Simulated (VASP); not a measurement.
The system is LaAl3N2.

```
La Al N
1.0
     4.83247    0.00000    0.00000
    -2.41623    4.18504    0.00000
     0.00000    0.00000    4.97930
La Al N
1 3 2
Direct
  0.00000 0.00000 0.50000
  0.50000 0.00000 0.50000
  0.00000 0.50000 0.50000
  0.50000 0.50000 0.50000
  0.33333 0.66667 0.94091
  0.66667 0.33333 0.05909
```

The cell was generated, and may not be a known phase.

- Program: VASP 6.6.1
- Task: relaxation of cell and atoms
- Functional: PBE
- Potentials or basis: VASP PAW PBE potentials, release 64 (La, Al, N)
- Cutoff: 600 eV
- k mesh: 4 × 4 × 3
- Occupations: gaussian, width 0.2 eV
- Spin: no spin polarisation

At the start: pressure 28.5 GPa; volume 16.78 Å³/atom.

**Question.** How do energy, volume and symmetry change on relaxing?

**Answer.** Over 20 steps the energy falls by 2322.1 meV/atom and the volume is 19.81 Å³/atom (+18.0 %); space group P-3m1 (No. 164, to 0.1 Å) before and after.

The path:
```
step  energy change (eV)  largest force (eV/Å)  pressure (GPa)  volume (Å³)
   1              0.0000                2.9873           28.48       100.70
   2             -9.2741                1.4318          -13.23       142.11
   3             -9.2101                1.5856          -11.10       136.74
   4            -12.2232                1.0913           -9.63       113.47
   5            -13.2280                0.7894           -5.08       101.26
   6            -11.0471                0.7832           27.11        77.36
   7            -13.3260                0.6920           -3.37        97.81
   8            -13.3696                0.5993           -0.81        94.09
   9            -13.3699                0.6230           -1.42        94.92
  10            -13.4172                0.4985            0.74        93.35
  11            -13.4201                0.4536            1.48        92.87
  12            -13.4705                0.4642            1.17        94.21
  13            -13.6156                0.4790            0.76        98.31
  14            -13.8530                0.2287            0.95       106.84
  15            -13.8657                0.1112            0.31       125.25
  16            -13.9057                0.1603            1.34       118.87
  17            -13.5476                0.2874           -7.08       132.37
  18            -13.9215                0.0404           -0.44       121.21
  19            -13.9216                0.0481           -0.33       121.05
  20            -13.9329                0.0505           -0.15       118.83
```

Final structure:
```xyz
6
Lattice="6.3205 0.0000 0.0000 -3.1603 5.4737 0.0000 0.0000 0.0000 3.4349" Properties=species:S:1:pos:R:3 pbc="T T T"
La   -3.1603    5.4737    1.7174
Al    3.1603    0.0000    1.7174
Al   -1.5801    2.7369    1.7174
Al    1.5801    2.7369    1.7174
N     0.0000    3.6491    2.0904
N     3.1603    1.8246    1.3444
```

Caveat: the k points lie up to 0.61 Å⁻¹ apart in the final cell, too coarse for converged energies and pressures of a metal; the volume moved by over 15 % at a fixed basis, so the end points are rough; the relaxation stopped at a loose force limit of 0.08 eV/Å, so its end isn't a converged minimum.

The PBE cell relaxation behind this (6 atoms in its input) took 6 min (wall time) on one MPI rank of Intel Xeon 8481C. The command was `mpirun -np 1 vasp_std > vasp.out`. The host was shared, so the time is rough.
